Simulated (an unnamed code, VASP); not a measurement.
**Pd: VASP beside the unnamed code**

File INCAR:

```
SYSTEM = Pd
PREC = Accurate
ENCUT = 520
EDIFF = 1E-6
ISMEAR = -1
SIGMA = 0.1
LREAL = .FALSE.
LASPH = .TRUE.
NELM = 80
ALGO = Normal
ISIF = 2
LWAVE = .FALSE.
LCHARG = .FALSE.
NBANDS = 17
```

KPOINTS

```
Automatic mesh
0
G
  15 15 8
  0 0 0
```

The input POSCAR:

```
Pd
1.0
    2.6993579780      0.0000000000      0.0000000000
   -1.3496789890      2.3377125828      0.0000000000
    0.0000000000      0.0000000000      4.5114452516
Pd
2
Direct
    0.3333333333      0.6666666667      0.2500000000
    0.6666666667      0.3333333333      0.7500000000
```

Input for the unnamed code:

```yaml
crystal:
  lattice:
    - [2.699357978, 0.0, 0.0]
    - [-1.349678989, 2.3377125828, 0.0]
    - [0.0, 0.0, 4.5114452516]
  atoms:
    - { symbol: Pd, position: [0.3333333333, 0.6666666667, 0.25] }
    - { symbol: Pd, position: [0.6666666667, 0.3333333333, 0.75] }
hamiltonian:
  xc: lda
  pseudopotentials:
    kind: paw
    paw:
      Pd: "pseudopotentials/Pd.paw"
basis:
  ecutwfc: 420
  fft_grid_basis: typed
kpoints:
  mp_grid: { grid: [15, 15, 8], shift: [0, 0, 0] }
magnetization:
  spin_polarized: false
scf:
  occupations: { method: fermi_dirac, width: 0.1 }
  lower_state_search: "off"
output:
  stress: true
```

Alike in both runs: task single point; functional LDA; k mesh 15 × 15 × 8; occupations fermi-dirac, width 0.1 eV; no spin polarisation.

|  | VASP | unnamed code |
| --- | --- | --- |
| version | VASP 6.6.1 | unnamed code |
| potentials or method | VASP PAW LDA potentials, release 64 (Pd), cutoff 520 eV | plane waves (420 eV) with PAW, scalar-relativistic |
| valence electrons in the cell | 20 | 36 |

|  | VASP | unnamed code | unnamed code less VASP |
| --- | --- | --- | --- |
| pressure (GPa) | 0.3 | 0.0 | -0.27 |
| traceless stress, the component that is largest in VASP (GPa) | -0.33 | -0.25 | +0.078 |

LDA's correlation is that of Perdew and Zunger in VASP and of Perdew and Wang (1992) in the unnamed code. VASP's potentials hold 20 valence electrons a cell and the unnamed code's 36, so a difference there can come from the potentials and not from the codes.

Time and hardware:

|  | VASP | unnamed code |
| --- | --- | --- |
| wall time | not given | 0.94 s |
| run on | 1 core | 2 threads |
| processor | Intel Xeon 6975P-C (Granite Rapids) | Intel Xeon 6975P-C (Granite Rapids) |
| launch command | `mpirun -np 1 vasp_std > vasp.out` | `dft run input.yaml --threads 2 --pin off --max-ram 5120MiB --backend cpu --events-out ev --progress --plain --runs-dir out` |

Each run was timed once on a shared host, so it is rough. A time includes anything else that the run computed. The unnamed code was a development build.
